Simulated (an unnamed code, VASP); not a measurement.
# Ga3AsP2 in VASP and in the unnamed code

The input POSCAR:

```
Ga3AsP2
1.0
   -1.9520172783      5.8562302345      2.7607697343
    1.9520172783     -5.8562302345      2.7607697343
    1.9520172783      5.8562302345     -2.7607697343
P Ga As
2 3 1
Direct
    0.3329121562      0.0003232283      0.3325889280
    0.6677343003      0.0003232283      0.6674110720
    0.5733769432      0.7443968034      0.8289801399
    0.9154166635      0.7443968034      0.1710198601
    0.2613419862      0.7613419862      0.5000000000
   -0.0007820495     -0.0007820495      0.0000000000
```

File INCAR.step1:

```
ALGO = Normal
EDIFF = 1E-4
ENCUT = 520
GGA = PE
ISMEAR = 0
LASPH = T
LCHARG = F
LREAL = F
LWAVE = T
NBANDS = 36
NELM = 100
PREC = Accurate
SIGMA = 0.01
```

INCAR.step2

```
ALGO = Normal
EDIFF = 1E-6
ENCUT = 520
ISIF = 2
ISMEAR = 0
ISTART = 1
LASPH = T
LCHARG = T
LELF = T
LMIXTAU = T
LREAL = F
LVHAR = T
LWAVE = F
METAGGA = R2SCAN
NBANDS = 36
NELM = 100
PREC = Accurate
SIGMA = 0.01
```

File KPOINTS:

```
k-points
0
Gamma
  8 8 8
```

Input for the unnamed code:

```yaml
crystal:
  lattice:
    - [-1.9520172783, 5.8562302345, 2.7607697343]
    - [1.9520172783, -5.8562302345, 2.7607697343]
    - [1.9520172783, 5.8562302345, -2.7607697343]
  atoms:
    - { symbol: P, position: [0.3329121562, 0.0003232283, 0.332588928] }
    - { symbol: Ga, position: [0.5733769432, 0.7443968034, 0.8289801399] }
    - { symbol: P, position: [0.6677343003, 0.0003232283, 0.667411072] }
    - { symbol: Ga, position: [0.9154166635, 0.7443968034, 0.1710198601] }
    - { symbol: As, position: [-0.0007820495, -0.0007820495, 0.0] }
    - { symbol: Ga, position: [0.2613419862, 0.7613419862, 0.5] }
kpoints:
  mp_grid: { grid: [8, 8, 8] }
  band_path:
    path:
      - [0.0, 0.0, 0.0]
      - [0.5, -0.5, 0.5]
      - [0.2777760854, -0.2777760854, 0.7222239146]
      - [-0.2777760854, 0.2777760854, 0.2777760854]
      - [0.3055602376, 0.3055602376, -0.3055602376]
      - [0.6944397624, -0.3055602376, 0.3055602376]
      - [0.0, 0.5, 0.0]
      - [0.25, 0.25, 0.25]
      - [0.5, 0.0, 0.0]
    npoints: 1
hamiltonian:
  xc: r2scan
scf:
  occupations: { method: fixed }
  n_extra_bands: 5
output:
  forces: true
  stress: true
  eigenvalues: true
```

Alike in both runs: task single point; functional r2SCAN; k mesh 8 × 8 × 8; no spin polarisation.

```csv
,VASP,unnamed code
version,VASP 6.6.1,unnamed code
potentials or method,"VASP PAW PBE potentials, release 64 (P, Ga_d, As)","plane waves, PAW"
plane-wave cutoff (eV),520,500
occupations,"gaussian, width 0.01 eV",fixed
valence electrons in the cell,54,64
```

The unnamed code gave:

- gap on the k mesh at the Fermi level (eV): 1.75
- pressure (GPa): 0.0
- rms of the force components (eV/Å): 0.001

Problem. What did VASP give for the same quantities?

Solution. gap on the k mesh at the Fermi level (eV): 1.74; pressure (GPa): 0.0; rms of the force components (eV/Å): 0.005.

VASP's potentials were made for PBE, not for r2SCAN. VASP's potentials hold 54 valence electrons a cell and the unnamed code's 64, so a difference there can come from the potentials and not from the codes.

Cost of the runs:

|  | VASP | unnamed code |
| --- | --- | --- |
| wall time | not given | 47 s |
| run on | 1 core | 2 threads |
| processor | Intel Xeon 6975P-C (Granite Rapids) | Arm Neoverse V2 |
| launch command | `mpirun -np 1 vasp_std > vasp.out` | `dft run input.yaml --threads 2 --pin off --max-ram 3686MiB --backend cpu --events-out ev --progress --plain --runs-dir out` |

Each run was timed once on a shared host, so it is rough. A time includes anything else that the run computed. The unnamed code was a development build. These times show the scale of the cost.
